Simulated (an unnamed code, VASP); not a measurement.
Eu: VASP beside the unnamed code

```xyz
2
Lattice="3.8811 0.0000 0.0000 -1.9406 3.3611 0.0000 0.0000 0.0000 6.3165" Properties=species:S:1:pos:R:3 pbc="T T T"
Eu    0.0000    2.2408    4.7373
Eu    1.9406    1.1204    1.5791
```

Alike in both runs: functional PBE; k mesh 6 × 6 × 4; occupations gaussian, width 0.05 eV; collinear spin.

The unnamed code relaxed the structure, and its values are those at the end. VASP's run is a single point on that final structure, the one shown.

```csv
,VASP,unnamed code
version,VASP 6.6.1,unnamed code
potentials or method,"VASP PAW PBE potentials, release 64 (Eu)","scalar-relativistic, plane waves, PAW"
plane-wave cutoff (eV),520,600
valence electrons in the cell,34,34
```

```tsv
	VASP	unnamed code	unnamed code less VASP
gap on the k mesh at the Fermi level (eV)	none	none	-
pressure (GPa)	-0.1	0.2	+0.27
net moment per atom (μB)	7.52	7.53	+0.012
size of the moment on the site where the two differ most (μB)	6.73	7.18	+0.450
```

Site moments also hang on the region over which each program counts them. A gap of «none» marks a metal or a gap that the smearing closes.

Spin-orbit coupling is off throughout.
